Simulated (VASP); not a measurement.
SnO:

```xyz
4
Lattice="3.8390 0.0000 0.0000 0.0000 3.8390 0.0000 0.0000 0.0000 4.9193" Properties=species:S:1:pos:R:3 pbc="T T T"
Sn    1.9195    0.0000    3.7614
Sn    0.0000    1.9195    1.1579
O     0.0000    0.0000    0.0000
O     1.9195    1.9195    0.0000
```

Base run:

```yaml
Program: VASP 6.6.1
Functional: revPBE
Dispersion: D4
Potentials_or_basis: VASP PAW PBE potentials, release 64 (Sn_d, O_h)
Cutoff: 1340 eV
k_mesh: 7 × 7 × 6
Occupations: fermi-dirac, width 0.05 eV
Spin: no spin polarisation
```

Its results: band gap on the k mesh 0.45 eV (least direct gap 2.03 eV); pressure 0.0 GPa; largest force 0.339 eV/Å.

Problem. The run is repeated on the same cell with these changes: dispersion from D4 to none. What comes out?

Solution. Band gap on the k mesh 0.45 eV (least direct gap 2.03 eV); pressure 3.7 GPa; largest force 0.304 eV/Å.

Dispersion adds attraction, which lowers the pressure at fixed volume and, as a term added to the energy, leaves the levels alone.

Caveats: semilocal functionals underestimate gaps, and a narrow one can read as zero; the PAW data sets were made with another functional, which shifts forces and pressure a little; spin-orbit coupling is left out, which moves the levels of the heavy elements; the cell stands under pressure (at least some runs).

A k mesh can miss the band edges.

Wall times with 4 atoms in the input: revPBE single point, 5.3 min on one MPI rank of Intel Xeon Platinum 8375C (Ice Lake); revPBE+D4 single point, 7.9 min on one MPI rank of AMD EPYC 7R43 (Zen 3). Launch command: `mpirun -np 1 vasp_std > vasp.out`. This isn't a like-for-like benchmark. The hosts were shared, so the times are rough.
